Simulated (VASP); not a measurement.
# GeAs4 (I4/mmm) in VASP: single point with PBE

Aim: the single point of GeAs4 with PBE.

Program: VASP 6.6.1. These are calculated values, not measurements. Logs are shortened: lines on timing, memory, paths and dates and some standing lists are left out, and cuts for length are marked.

## Step 1: The cell of the first run

Symmetry: I4/mmm, No. 139, tetragonal system. Conventional cell: a = 3.859 Å, b = 3.859 Å, c = 14.464 Å, α = 90.00°, β = 90.00°, γ = 90.00°. Ge (site symmetry 4/mmm) has 8 As at 2.92 Å and 4 Ge at 3.86 Å within 3.9 Å. As (site symmetry 2mm) has 5 As at 2.73 to 2.85 Å and 2 Ge at 2.92 Å within 3.6 Å.

The cell was generated, and may not be a known phase.

## Step 2: Single point, PBE

Input file INCAR:

```
SYSTEM = GeAs4
  PREC = Accurate
  ENCUT = 500
  EDIFF = 1E-6
  ISMEAR = 0
  SIGMA = 0.1
  LREAL = .FALSE.
  LASPH = .TRUE.
  NELM = 120
  ALGO = Normal
  ISIF = 2
  LWAVE = .FALSE.
  LCHARG = .TRUE.
  GGA = PE
  LELF = .TRUE.
  LVHAR = .TRUE.
  NBANDS = 25
  GGA_COMPAT = .FALSE.
```

Input file KPOINTS:

```
Automatic mesh
0
G
  6 6 6
  0 0 0
```

Input file POSCAR:

```
GeAs4
1.0
   -1.9292860398      1.9292860398      7.2322397445
    1.9292860398     -1.9292860398      7.2322397445
    1.9292860398      1.9292860398     -7.2322397445
Ge As
1 4
Direct
    0.5000000000      0.5000000000      0.0000000000
    0.8484158857      0.3484158857      0.5000000000
    0.3484158857      0.8484158857      0.5000000000
    0.1515841143      0.6515841143      0.5000000000
    0.6515841143      0.1515841143      0.5000000000
```

Potentials or basis: VASP PAW PBE potentials, release 64 (Ge_d, As).

Command:

```sh
$ cat potpaw_PBE.64/Ge_d/POTCAR potpaw_PBE.64/As/POTCAR > POTCAR
$ mpirun -np 1 vasp_std > vasp.out
```

OUTCAR:

```text
SYSTEM = GeAs4
   PREC = Accurate
   ENCUT = 500
   EDIFF = 1E-6
   ISMEAR = 0
   LREAL = .FALSE.
   LASPH = .TRUE.
   NELM = 120
   ISIF = 2
   GGA = PE

 ion  position               nearest neighbor table
   1  0.500  0.500  0.000-   2 2.92   3 2.92   4 2.92   5 2.92   4 2.92   5 2.92   3 2.92   2 2.92

   2  0.848  0.348  0.500-   3 2.73   3 2.73   3 2.73   3 2.73   5 2.85   1 2.92   1 2.92
   3  0.348  0.848  0.500-   2 2.73   2 2.73   2 2.73   2 2.73   4 2.85   1 2.92   1 2.92
   4  0.152  0.652  0.500-   5 2.73   5 2.73   5 2.73   5 2.73   3 2.85   1 2.92   1 2.92
   5  0.652  0.152  0.500-   4 2.73   4 2.73   4 2.73   4 2.73   2 2.85   1 2.92   1 2.92

  LATTYP: Found a body centered tetragonal cell.
 ALAT       =     3.8585720796
 C/A-ratio  =     3.7486612121

  Lattice vectors:

 A1 = (  -1.9292860398,   1.9292860398,   7.2322397445)
 A2 = (   1.9292860398,  -1.9292860398,   7.2322397445)
 A3 = (   1.9292860398,   1.9292860398,  -7.2322397445)

Analysis of symmetry for initial positions (statically):
=====================================================================
 Subroutine PRICEL returns:
 Original cell was already a primitive cell.

 Routine SETGRP: Setting up the symmetry group for a
 body centered tetragonal supercell.

 Subroutine GETGRP returns: Found 16 space group operations
 (whereof 16 operations were pure point group operations)
 out of a pool of 16 trial point group operations.

The static configuration has the point symmetry D_4h.

Analysis of symmetry for dynamics (positions and initial velocities):
=====================================================================
 Subroutine PRICEL returns:
 Original cell was already a primitive cell.

 Routine SETGRP: Setting up the symmetry group for a
 body centered tetragonal supercell.

 Subroutine GETGRP returns: Found 16 space group operations
 (whereof 16 operations were pure point group operations)
 out of a pool of 16 trial point group operations.

The dynamic configuration has the point symmetry D_4h.

 Subroutine INISYM returns: Found 16 space group operations
 (whereof 16 operations are pure point group operations),
 and found     1 'primitive' translations

----------------------------------------------------------------------------------------

                                     Primitive cell

  volume of cell :     107.6778

  direct lattice vectors                    reciprocal lattice vectors
    -1.929286040  1.929286040  7.232239745     0.000000000  0.259163229  0.069134876
     1.929286040 -1.929286040  7.232239745     0.259163229  0.000000000  0.069134876
     1.929286040  1.929286040 -7.232239745     0.259163229  0.259163229  0.000000000

  length of vectors
     7.729785312  7.729785312  7.729785312     0.268226044  0.268226044  0.366512154

  position of ions in fractional coordinates (direct lattice)
     0.500000000  0.500000000  0.000000000
     0.848415886  0.348415886  0.500000000
     0.348415886  0.848415886  0.500000000
     0.151584114  0.651584114  0.500000000
     0.651584114  0.151584114  0.500000000

  ion indices of the primitive-cell ions
   primitive index   ion index
                 1           1
                 2           2
                 3           3
                 4           4
                 5           5

----------------------------------------------------------------------------------------

 KPOINTS: Automatic mesh

Automatic generation of k-mesh.
 Grid dimensions read from file:
 generate k-points for:    6    6    6

 Generating k-lattice:

  Cartesian coordinates                     Fractional coordinates (reciprocal lattice)
     0.000000000  0.043193872  0.011522479     0.166666667  0.000000000  0.000000000
     0.043193872  0.000000000  0.011522479     0.000000000  0.166666667  0.000000000
     0.043193872  0.043193872  0.000000000     0.000000000  0.000000000  0.166666667

  Length of vectors
     0.044704341  0.044704341  0.061085359

  Shift w.r.t. Gamma in fractional coordinates (k-lattice)
     0.000000000  0.000000000  0.000000000

 Subroutine IBZKPT returns following result:
 ===========================================

 Found     30 irreducible k-points:

 Following reciprocal coordinates:
            Coordinates               Weight
  0.000000  0.000000  0.000000      1.000000
  0.166667  0.000000  0.000000      8.000000
  0.333333  0.000000  0.000000      8.000000
  0.500000  0.000000 -0.000000      4.000000
  0.166667  0.166667 -0.000000      8.000000
  0.333333  0.166667 -0.000000     16.000000
[... 16 lines left out ...]
 -0.333333 -0.333333  0.166667      8.000000
 -0.166667 -0.333333  0.166667      8.000000
 [... further k-points ...]
   k-points           NKPTS =     30   k-points in BZ     NKDIM =     30   number of bands    NBANDS=     25
   number of dos      NEDOS =    301   number of ions     NIONS =      5
   total plane-waves  NPLWV = 175616
   dimension x,y,z NGX =    56 NGY =   56 NGZ =   56
   dimension x,y,z NGXF=   112 NGYF=  112 NGZF=  112
   ions per type =               1   4
   NGX,Y,Z   is equivalent  to a cutoff of  12.04, 12.04, 12.04 a.u.
   NGXF,Y,Z  is equivalent  to a cutoff of  24.09, 24.09, 24.09 a.u.
 SYSTEM =  GeAs4
   PREC   = accura    normal or accurate (medium, high low for compatibility)
   ISTART =      0    job   : 0-new  1-cont  2-samecut
   ICHARG =      2    charge: 1-file 2-atom 10-const
   ISPIN  =      1    spin polarized calculation?
   LNONCOLLINEAR =      F non collinear calculations
   LSORBIT =      F    spin-orbit coupling
   LASPH  =      T    aspherical Exc in radial PAW
   ENCUT  =  500.0 eV  36.75 Ry    6.06 a.u.  14.09 14.09 14.09*2*pi/ulx,y,z
   NELM   =    120;   NELMIN=  2; NELMDL= -5     # of ELM steps
   EDIFF  = 0.1E-05   stopping-criterion for ELM
   LREAL  =      F    real-space projection
   EDIFFG = 0.1E-04   stopping-criterion for IOM
   NSW    =      0    number of steps for IOM
   IBRION =     -1    ionic relax: 0-MD 1-quasi-New 2-CG
   NFREE  =      0    steps in history (QN), initial steepest desc. (CG)
   ISIF   =      2    stress and relaxation
   ISYM   =      2    0-nonsym 1-usesym 2-fastsym
   POTIM  = 0.5000    time-step for ionic-motion
   TEBEG  =    0.0;   TEEND  =   0.0 temperature during run
   PSTRESS=    0.0 pullay stress
   NELECT =      34.0000    total number of electrons
   NUPDOWN=      -1.0000    fix difference up-down
   EMIN   =  10.00;   EMAX   =-10.00  energy-range for DOS
   EFERMI =   0.00;   METHOD = LEGACY
   ISMEAR =     0;   SIGMA  =   0.10  broadening in eV -4-tet -1-fermi 0-gaus
   EFERMI_NEDOS =   21; number of points for ismear=-14 and -15
   IALGO  =     38    algorithm
   IMIX   =      4    mixing-type and parameters
     AMIX     =   0.40;   BMIX     =  1.00
     AMIX_MAG =   1.60;   BMIX_MAG =  1.00
  volume/ion in A,a.u.               =      21.54       145.33
  Fermi-wavevector in a.u.,A,eV,Ry     =   1.114788  2.106645 16.908684  1.242753
  Thomas-Fermi vector in A             =   2.251387
   LORBIT       =      0    0 simple, 1 ext, 2 COOP (PROOUT), +10 PAW based schemes
   GGA     = PE    functional components
   LHFCALC =     F    Hartree Fock is set to
   AEXX    =    0.0000 exact exchange contribution
   IVDW    =     0    specifies the selected vdW correction
   LEPSILON=     F    determine dielectric tensor
   LRPA    =     F    only Hartree local field effects (RPA)
 non-spin polarized calculation
 Gauss-broadening in eV      SIGMA  =   0.10
  energy-cutoff  :      500.00
  volume of cell :      107.68
 maximum number of plane-waves:      2750
   NGX = 29   NGY = 29   NGZ = 29

 number of electron      34.0000004 magnetization

 Free energy of the ion-electron system (eV)
  ---------------------------------------------------
  ext. energy  EPLUGINS =         0.00000000
  ---------------------------------------------------
  free energy    TOTEN  =       -21.95029122 eV

  energy without entropy =      -21.94056188  energy(sigma->0) =      -21.94542655

 E-fermi :   5.2334     XC(G=0): -10.0952

 val. band max:        5.2123662866   @ k =  -0.3333   0.3333   0.1667
 cond. band min:       5.2836083741   @ k =  -0.3333   0.1667   0.0000
 fundamental gap:      0.0712420875
 Fermi energy:         5.2334280407

 k-point     1 :       0.0000    0.0000    0.0000
  band No.  band energies     occupation
      1     -19.6376      2.00000
      2     -19.6330      2.00000
      3     -19.6330      2.00000
      4     -19.6229      2.00000
      5     -19.6139      2.00000
      6      -9.2142      2.00000
[... 17 lines left out ...]
     24       9.8437      0.00000
     25      10.4670      0.00000

 k-point     2 :       0.1667    0.0000    0.0000
  band No.  band energies     occupation
      1     -19.6372      2.00000
      2     -19.6339      2.00000
      3     -19.6329      2.00000
      4     -19.6215      2.00000
      5     -19.6144      2.00000
      6      -8.9486      2.00000
[... 17 lines left out ...]
     24       9.3530      0.00000
     25       9.4100      0.00000

 k-point     3 :       0.3333    0.0000    0.0000
  band No.  band energies     occupation
      1     -19.6364      2.00000
      2     -19.6358      2.00000
      3     -19.6328      2.00000
      4     -19.6184      2.00000
      5     -19.6153      2.00000
      6      -8.1624      2.00000
[... 552 lines left out ...]
 k-point    23 :      -0.3333   -0.3333    0.1667
  band No.  band energies     occupation
      1     -19.6367      2.00000
      2     -19.6339      2.00000
      3     -19.6339      2.00000
      4     -19.6200      2.00000
      5     -19.6149      2.00000
      6      -8.5441      2.00000
[... 17 lines left out ...]
     24      10.1336      0.00000
     25      10.1701      0.00000

 k-point    24 :      -0.1667   -0.3333    0.1667
  band No.  band energies     occupation
      1     -19.6372      2.00000
      2     -19.6339      2.00000
      3     -19.6329      2.00000
      4     -19.6215      2.00000
      5     -19.6144      2.00000
      6      -8.8596      2.00000
[... 17 lines left out ...]
     24       9.2165      0.00000
     25       9.6453      0.00000

 [... further k-points ...]

------------------------ aborting loop because EDIFF is reached ----------------------------------------

  FORCE on cell =-STRESS in cart. coord.  units (eV):
  Direction    XX          YY          ZZ          XY          YZ          ZX
  --------------------------------------------------------------------------------------
  -------------------------------------------------------------------------------------
  Total        0.0741942      0.0741942      0.1797750      0.0000000     -0.0000000      0.0000000
  in kB        1.1039633      1.1039633      2.6749380      0.0000000     -0.0000000      0.0000000
  external PRESSURE =       1.6276215 kB  Pullay stress =       0.0000000 kB

 VOLUME and BASIS-vectors are now :
 -----------------------------------------------------------------------------
  energy-cutoff  :      500.00
  volume of cell :      107.68
      direct lattice vectors                 reciprocal lattice vectors
    -1.929286040  1.929286040  7.232239745     0.000000000  0.259163229  0.069134876
     1.929286040 -1.929286040  7.232239745     0.259163229  0.000000000  0.069134876
     1.929286040  1.929286040 -7.232239745     0.259163229  0.259163229  0.000000000

 POSITION                                       TOTAL-FORCE (eV/Angst)
 -----------------------------------------------------------------------------------
      0.00000      0.00000      7.23224         0.000000      0.000000      0.000000
      0.00000      1.92929      5.03965         0.000000     -0.000000      0.009510
      1.92929      0.00000      5.03965        -0.000000      0.000000      0.009510
      1.92929      0.00000      2.19259        -0.000000      0.000000     -0.009510
      0.00000      1.92929      2.19259         0.000000     -0.000000     -0.009510
 -----------------------------------------------------------------------------------
    total drift:                                0.000000      0.000000      0.000000

  FREE ENERGIE OF THE ION-ELECTRON SYSTEM (eV)
  ---------------------------------------------------
  free  energy   TOTEN  =       -21.9502912175 eV

  energy  without entropy=      -21.9405618806  energy(sigma->0) =      -21.94542655
```

Run time: 3.2 min. Hardware: 1 thread of Intel Xeon 8481C, shared host; peak memory 0.45 GiB.

What came out:

```
Free energy            : -21.9503 eV
Pressure               : 0.2 GPa
Largest force          : 0.010 eV/Å
Band gap on the k mesh : zero (bands 17 and 18 overlap by 1.47 eV)
```

Forces on the atoms (eV/Å):
```
Ge   0.000  0.000  0.000
As   0.000  0.000  0.010
As   0.000  0.000  0.010
As   0.000  0.000 -0.010
As   0.000  0.000 -0.010
```

The gap in the log of VASP goes by the Fermi energy; the results here count the filled bands.